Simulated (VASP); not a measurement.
AlN: relaxation of cell and atoms with LDA

The system is AlN.

```
CELL_PARAMETERS angstrom
0.00000 2.17114 2.17114
2.17114 0.00000 2.17114
2.17114 2.17114 0.00000
ATOMIC_POSITIONS crystal
Al 0.00000 0.00000 0.00000
N 0.75000 0.75000 0.75000
```

```json
{
 "Program": "VASP 6.6.1",
 "Task": "relaxation of cell and atoms",
 "Functional": "LDA",
 "Potentials or basis": "VASP PAW LDA potentials, release 64 (Al, N)",
 "Cutoff": "600 eV",
 "k mesh": "10 × 10 × 10",
 "Occupations": "gaussian, width 0.01 eV",
 "Spin": "no spin polarisation",
 "Target pressure": "30 GPa",
 "Dipole correction": "no",
 "Further INCAR settings": "ALGO = Normal; EDIFF = 1e-07; IBRION = 2; EDIFFG = -0.001; NSW = 80; ISIF = 3"
}
```

The relaxed volume is 9.16 Å³/atom. The relaxed cell is a = 2.959 Å, b = 2.959 Å, c = 2.959 Å, α = 60.00°, β = 60.00°, γ = 60.00°. The space group after relaxing (to 0.1 Å) is F-43m (No. 216) and the energy change on relaxing (the run minimises the enthalpy) is +94.2 meV/atom. The ionic steps are 7. The pressure after relaxing is 30.0 GPa and the band gap on the k mesh is 3.27 eV (least direct gap 5.19 eV).

The path:
```
step  energy change (eV)  largest force (eV/Å)  pressure (GPa)  volume (Å³)
   1              0.0000                0.0000            0.55        20.47
   2              1.3462                0.0000          106.16        15.39
   3              0.1698                0.0000           28.23        18.42
   4              0.1855                0.0000           29.73        18.33
   5              0.1932                0.0000           30.46        18.29
   6              0.1818                0.0000           29.38        18.35
   7              0.1883                0.0000           30.00        18.31
```

Final structure:
```yaml
crystal:
  lattice:
    - [0.00000, 2.09207, 2.09207]
    - [2.09207, 0.00000, 2.09207]
    - [2.09207, 2.09207, 0.00000]
  atoms:
    - { symbol: Al, position: [0.00000, 0.00000, 0.00000] }
    - { symbol: N, position: [0.75000, 0.75000, 0.75000] }
```

Levels at points of the mesh, in eV from the valence-band top:
| k point | band 1 | band 2 | band 3 | band 4 | band 5 | band 6 | band 7 | band 8 |
| --- | --- | --- | --- | --- | --- | --- | --- | --- |
| (0.00, 0.00, 0.00) | -15.61 | 0.00 | 0.00 | 0.00 | 5.44 | 13.65 | 13.65 | 13.65 |
| (0.50, 0.00, 0.00) | -13.08 | -6.48 | -0.49 | -0.49 | 8.47 | 10.66 | 11.78 | 11.78 |
| (0.50, 0.50, 0.00) | -12.29 | -5.37 | -1.92 | -1.92 | 3.27 | 9.19 | 15.61 | 17.13 |

Wall time 37 s on 1 thread of Intel Xeon 8481C (shared host), peak memory 0.14 GiB.

Caveat: the cell is relaxed towards a set pressure, so the run minimises the enthalpy, not the energy. A k mesh can miss the band edges.
